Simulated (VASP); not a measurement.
The system is Al3Si2F.

```
Al Si F
1.0
     2.56942    1.48346    4.33739
    -2.56942    1.48346    4.33739
     0.00000   -2.96691    4.33739
Al Si F
3 2 1
Direct
  0.58194 0.02022 0.58194
  0.58194 0.58194 0.02022
  0.02022 0.58194 0.58194
  0.23713 0.23713 0.23713
  0.04668 0.04668 0.04668
  0.81139 0.81139 0.81139
```

The cell was generated, and may not be a known phase.

* Program: VASP 6.6.1
* Task: relaxation of cell and atoms
* Functional: PBE
* Potentials or basis: VASP PAW PBE potentials, release 64 (Al, Si, F)
* Cutoff: 600 eV
* k mesh: 3 × 3 × 3
* Occupations: gaussian, width 0.15 eV
* Spin: no spin polarisation

At the start: pressure 22.7 GPa; volume 16.53 Å³/atom.

Problem. Where does the relaxation end?

Solution. Over 25 steps the energy falls by 720.7 meV/atom and the volume is 20.59 Å³/atom (+24.6 %); space group R3m (No. 160, to 0.1 Å) before and after.

The path:
| step | energy change (eV) | largest force (eV/Å) | pressure (GPa) | volume (Å³) |
| --- | --- | --- | --- | --- |
| 1 | 0.0000 | 9.0013 | 22.73 | 99.19 |
| 2 | -2.2710 | 2.5980 | -4.41 | 136.64 |
| 3 | -3.8920 | 1.1954 | -1.41 | 116.19 |
| 4 | -3.8967 | 1.1955 | -1.20 | 115.76 |
| 5 | -3.8995 | 1.1955 | -0.85 | 115.08 |
| 6 | -4.0041 | 0.8125 | -0.14 | 113.79 |
| 7 | -4.0329 | 0.2451 | 0.75 | 112.69 |
| 8 | -4.0331 | 0.3010 | 0.67 | 112.78 |
| 9 | -4.0514 | 0.2576 | 0.23 | 113.91 |
| 10 | -4.0807 | 0.3759 | -0.94 | 117.37 |
| 11 | -4.0951 | 0.3040 | -0.79 | 117.33 |
| 12 | -4.1322 | 0.3092 | -0.30 | 117.21 |
| 13 | -4.1746 | 0.5588 | 0.89 | 116.87 |
| 14 | -4.1765 | 0.6754 | 1.42 | 116.71 |
| 15 | -4.1855 | 0.6766 | 1.42 | 117.05 |
| 16 | -4.2069 | 0.6610 | 1.45 | 118.06 |
| 17 | -4.2088 | 0.5558 | 1.57 | 120.00 |
| 18 | -4.2163 | 0.6180 | 1.51 | 119.04 |
| 19 | -4.2388 | 0.4768 | 0.97 | 120.07 |
| 20 | -4.2667 | 0.4913 | -0.42 | 123.03 |
| 21 | -4.2768 | 0.4515 | -0.35 | 122.97 |
| 22 | -4.3002 | 0.3334 | -0.11 | 122.80 |
| 23 | -4.3185 | 0.1965 | 0.50 | 122.46 |
| 24 | -4.3239 | 0.1014 | -0.01 | 123.80 |
| 25 | -4.3242 | 0.0596 | 0.07 | 123.55 |

Final structure:
```
Al Si F
1.0
     2.68231    1.54863    4.95726
    -2.68231    1.54863    4.95726
     0.00000   -3.09726    4.95726
Al Si F
3 2 1
Cartesian
  1.3368 -0.7718 5.6298
  0.0000 1.5436 5.6298
  -1.3368 -0.7718 5.6298
  0.0000 0.0000 3.6620
  0.0000 0.0000 1.3251
  0.0000 0.0000 12.0210
```

Caveat: the k points lie up to 0.47 Å⁻¹ apart in the final cell; the volume moved by over 15 % at a fixed basis, so the end points are rough; the relaxation stopped at a loose force limit of 0.08 eV/Å, so its end isn't a converged minimum.

Timing: the PBE cell relaxation behind this (6 atoms in its input) took 7.9 min of wall time on one MPI rank of Intel Xeon (Emerald Rapids). Launch command: `mpirun -np 1 vasp_std > vasp.out`. The host was shared with other jobs, which can slow a run.
